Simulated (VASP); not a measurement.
Input of a VASP 6.6.1 run:

File INCAR:

```
SYSTEM = SrCl2
ALGO     = Normal         ! electronic algorithm
EDIFF    = 1E-7           ! SCF threshold, eV
EDIFFG   = -0.02          ! ionic threshold
ENCUT    = 500            ! plane-wave cutoff, eV
GGA      = PE             ! functional
GGA_COMPAT= .False.      
IBRION   = 2              ! ionic algorithm
ISIF     = 3              ! what is computed and relaxed
ISMEAR   = 0              ! smearing method
LASPH    = .True.         ! aspherical terms in the spheres
LCHARG   = .False.        ! write CHGCAR
LREAL    = .False.        ! projectors in reciprocal space
LWAVE    = .False.        ! write WAVECAR
NELM     = 120            ! most SCF steps
NELMIN   = 4            
NSW      = 80             ! ionic steps
PREC     = Accurate       ! precision mode
SIGMA    = 0.01           ! smearing width, eV
```

KPOINTS

```
k-points
0
Gamma
  4 4 4
  0 0 0
```

The input POSCAR:

```
SrCl2
1.0
    0.0000000000      3.4883500000      3.4883500000
    3.4883500000      0.0000000000      3.4883500000
    3.4883500000      3.4883500000      0.0000000000
Sr Cl
1 2
Direct
    0.0000000000      0.0000000000      0.0000000000
    0.2500000000      0.2500000000      0.2500000000
    0.7500000000      0.7500000000      0.7500000000
```

Potentials or basis: VASP PAW PBE potentials, release 64 (Sr_sv, Cl).

Run with:

```bash
$ cat potpaw_PBE.64/Sr_sv/POTCAR potpaw_PBE.64/Cl/POTCAR > POTCAR
$ mpirun -np 1 vasp_std > vasp.out
```

Q: Estimate the relaxed cell.

A: a = 4.978 Å, b = 4.978 Å, c = 4.978 Å, α = 60.00°, β = 60.00°, γ = 60.00°.

Q: Estimate the space group after relaxing (to 0.1 Å).

A: Fm-3m (No. 225).

The path:
```csv
step,energy change (eV),largest force (eV/Å),pressure (GPa),volume (Å³)
1,0.0000,0.0000,1.06,84.90
2,-0.0080,0.0000,0.08,87.21
```

PBE usually gives volumes a little too large and moduli too small. Zero-point motion and thermal expansion aren't in these numbers.

Cost: the PBE cell relaxation behind this (3 atoms in its input) took 19 s (wall time) on one MPI rank of Intel Xeon 8481C. The host was shared with other jobs, which can slow a run.
